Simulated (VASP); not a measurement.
# Li16Nb16CuO48 (a cell with a defect) in VASP: further runs, part 2 of 2

VASP 6.6.1. Earlier steps stand in the parts before.

## (3) Single point, PBE

Contents of INCAR:

```
SYSTEM = Li16Nb16CuO48
ALGO = Normal ; EDIFF = 1E-6
ENCUT = 520 ; GGA = PE
ISIF = 2 ; ISMEAR = -1
LASPH = .TRUE. ; LCHARG = .TRUE.
LELF = .TRUE. ; LREAL = Auto
LVHAR = .TRUE. ; LWAVE = .FALSE.
NBANDS = 324 ; NELECT = 554.0
NELM = 60 ; PREC = Accurate
SIGMA = 0.01
```

Contents of KPOINTS:

```
k-points
0
G
  1 1 1
  0 0 0
```

Contents of POSCAR:

```
Li16Nb16CuO48
1.0
    5.1899002700      2.9963903200      9.3444465000
   -5.1899002700      2.9963903200      9.3444465000
    0.0000000000     -5.9927806400      9.3444465000
Li Nb O Cu
16 16 48 1
Direct
    0.2806635657      0.4382413528      0.3129735346
    0.1207685023      0.1045469960      0.1058927760
    0.3626267693      0.3561285712      0.8602234679
    0.1103181590      0.1155174882      0.6075573204
    0.3614795299      0.8595397749      0.3596751750
    0.1086520350      0.6082365867      0.1060119108
    0.3590185279      0.8580749385      0.8615456483
    0.1123736180      0.6110735670      0.6040263042
    0.8643405283      0.3620915708      0.3597600846
    0.6105318749      0.1044791835      0.1126550853
    0.8606589685      0.3555230576      0.8590770061
    0.6117323223      0.1054908025      0.6172272357
    0.8642902165      0.8600128703      0.3548638280
    0.6121758643      0.6031502573      0.1149275216
    0.8604477533      0.8573896984      0.8617721592
    0.6072295775      0.6055736690      0.6101154251
    0.4999279725      0.4987429787      0.5004334634
    0.2513715281      0.2466201843      0.2486162328
    0.5076428649      0.4977442161      0.9932502915
    0.2413962088      0.2520524829      0.7586696654
    0.5010059743      0.9919664682      0.5017193779
    0.2503629650      0.7565777020      0.2459229456
    0.5029485668      0.9977507530      0.9992346249
    0.2517873054      0.7477465467      0.7496000319
    0.9877284410      0.5063675535      0.5060698793
    0.7766700840      0.2394711293      0.2434807451
    1.0021050779      0.5020663748      0.9973868793
    0.7497074697      0.2465109025      0.7509751078
    1.0014436822      0.9966884848      0.5061199576
    0.7513576758      0.7471716609      0.2499527162
    1.0015605668      0.9964587346      0.9982969598
    0.7486725335      0.7505145728      0.7509458470
    0.1383428723      0.3332787954      0.4386684175
    0.3247767476      0.4461484440      0.1282472741
    0.4467274586      0.1318913510      0.3227179362
    0.1954136904      0.0707409671      0.3932727361
    0.3919248682      0.1926329847      0.0708483286
    0.0735187898      0.3894001969      0.1942670757
    0.1427629200      0.3190210275      0.9459128059
    0.3214989610      0.4435735611      0.6409838988
    0.4459784631      0.1379819859      0.8239778382
    0.1964835906      0.0689426042      0.8917737528
    0.3886067938      0.1839228991      0.5847356411
    0.0681170588      0.3900583126      0.6969249333
    0.1404142098      0.8238518128      0.4465144875
    0.3219088980      0.9442900291      0.1430750197
    0.4449318501      0.6395217165      0.3223171822
    0.1820903405      0.5854169732      0.3950475793
    0.3864411939      0.6928551743      0.0743241271
    0.0709829324      0.8963964812      0.1921983099
    0.1425676661      0.8180372932      0.9450742054
    0.3200151858      0.9441111860      0.6408707834
    0.4486443782      0.6405180074      0.8176974803
    0.1974837831      0.5694180978      0.8896555193
    0.3914998893      0.6942141841      0.5712797357
    0.0709444355      0.8891289437      0.6958340093
    0.6411835403      0.3189027810      0.4479078279
    0.8261934821      0.4442212096      0.1411607291
    0.9512598495      0.1417913084      0.3177324556
    0.7053950811      0.0690329492      0.3837900621
    0.8980644309      0.1965322606      0.0619473585
    0.5879202900      0.3995544353      0.1791263142
    0.6432103423      0.3164163941      0.9459021786
    0.8152629251      0.4457749002      0.6437783668
    0.9467473920      0.1392303335      0.8197849111
    0.6967884688      0.0670985268      0.8909322599
    0.8918539829      0.1963471693      0.5703796958
    0.5713400130      0.3882081702      0.6969562443
    0.6413680489      0.8148731171      0.4484615898
    0.8224271767      0.9445193109      0.1403095494
    0.9439908200      0.6425886892      0.3209971462
    0.6966681534      0.5693296757      0.3898919017
    0.8933747284      0.6937448808      0.0699132605
    0.5732608598      0.8887385982      0.1958092736
    0.6415581191      0.8176272057      0.9465994374
    0.8208444595      0.9467790567      0.6407030766
    0.9472788357      0.6399193650      0.8198209845
    0.6975216205      0.5706213015      0.8854579359
    0.8873710362      0.6981772273      0.5706271719
    0.5717358817      0.8897614534      0.6952551274
    0.4804368595      0.3027135986      0.3861446949
```

Potentials or basis: VASP PAW PBE potentials, release 64 (Li_sv, Nb_sv, O, Cu).

Launch:

```console
$ cat potpaw_PBE.64/Li_sv/POTCAR potpaw_PBE.64/Nb_sv/POTCAR potpaw_PBE.64/O/POTCAR potpaw_PBE.64/Cu/POTCAR > POTCAR
$ mpirun -np 1 vasp_gam > vasp.out
```

Wall time 30 min (1 thread of Intel Xeon Platinum 8375C at 2.90GHz (Ice Lake), shared host); peak memory 1.2 GiB.

It converged, with:

- Free energy: -646.7522 eV
- Largest force: 0.441 eV/Å

Forces on the atoms (eV/Å):
```
Li  -0.001  0.006 -0.054
Li   0.000 -0.019  0.004
Li  -0.008 -0.002  0.002
Li   0.009  0.007  0.002
Li   0.001  0.000 -0.011
Li  -0.001  0.011 -0.011
Li   0.007  0.031 -0.010
Li  -0.006 -0.003 -0.006
Li   0.001  0.000 -0.024
Li  -0.004  0.014  0.010
Li  -0.011 -0.002 -0.011
Li   0.012 -0.037  0.018
Li   0.010 -0.012 -0.013
Li   0.013  0.006 -0.024
Li   0.005  0.004 -0.008
Li  -0.009  0.013  0.013
Nb  -0.001 -0.018  0.020
Nb   0.026  0.047  0.042
Nb  -0.029  0.017  0.032
Nb  -0.012 -0.054  0.026
Nb  -0.019  0.049  0.057
Nb  -0.006 -0.038  0.020
Nb  -0.009 -0.018  0.021
Nb  -0.018  0.015  0.043
Nb  -0.009 -0.019  0.029
Nb  -0.019 -0.029 -0.022
Nb  -0.033 -0.014  0.034
Nb  -0.011  0.016  0.033
Nb  -0.005  0.020  0.017
Nb   0.003 -0.012  0.037
Nb  -0.010  0.015  0.029
Nb  -0.002 -0.036  0.039
O   -0.014 -0.012 -0.023
O    0.019  0.039 -0.069
O   -0.042  0.031 -0.018
O   -0.006 -0.018 -0.020
O    0.006 -0.009 -0.017
O   -0.005  0.011 -0.009
O    0.023  0.018 -0.016
O    0.012  0.009  0.001
O    0.002 -0.008 -0.001
O    0.002 -0.008 -0.001
O   -0.012 -0.135 -0.001
O    0.010  0.001 -0.008
O    0.013  0.014 -0.026
O    0.020  0.010 -0.006
O    0.005 -0.005 -0.014
O    0.000  0.017  0.019
O    0.038  0.003 -0.029
O    0.014  0.004 -0.013
O    0.016  0.022 -0.018
O    0.026  0.018 -0.017
O    0.012 -0.002 -0.006
O   -0.014 -0.008 -0.016
O    0.016  0.003 -0.002
O    0.009  0.014 -0.004
O    0.008 -0.003 -0.009
O    0.019  0.007 -0.027
O    0.003 -0.021 -0.019
O   -0.006  0.019 -0.037
O    0.031  0.011 -0.020
O    0.053  0.054 -0.029
O    0.019  0.018 -0.015
O    0.018  0.001 -0.012
O    0.006 -0.006 -0.012
O   -0.003 -0.005 -0.013
O    0.008 -0.005 -0.013
O    0.006  0.008 -0.005
O   -0.015  0.029 -0.006
O    0.011 -0.003 -0.023
O   -0.003  0.003 -0.012
O   -0.009 -0.005  0.004
O    0.019 -0.009 -0.010
O   -0.001  0.006 -0.008
O    0.016  0.021 -0.025
O    0.019 -0.012 -0.012
O   -0.008  0.003 -0.021
O   -0.006 -0.001 -0.008
O    0.032  0.000 -0.018
O   -0.004  0.036 -0.027
Cu  -0.228 -0.111  0.361
```

Levels at points of the mesh, in eV from the Fermi level:
```
           k point  band 273  band 274  band 275  band 276  band 277  band 278  band 279  band 280  band 281  band 282
(0.00, 0.00, 0.00)     -1.69     -1.29     -1.21     -1.00     -0.42      1.55      1.62      1.65      1.69      1.73
```

Caveat: the k points lie up to 0.73 Å⁻¹ apart; the cell carries a net charge on a neutralising background, which shifts energy and pressure; the cell is charged against a uniform background, so pressure and absolute levels hang on convention.
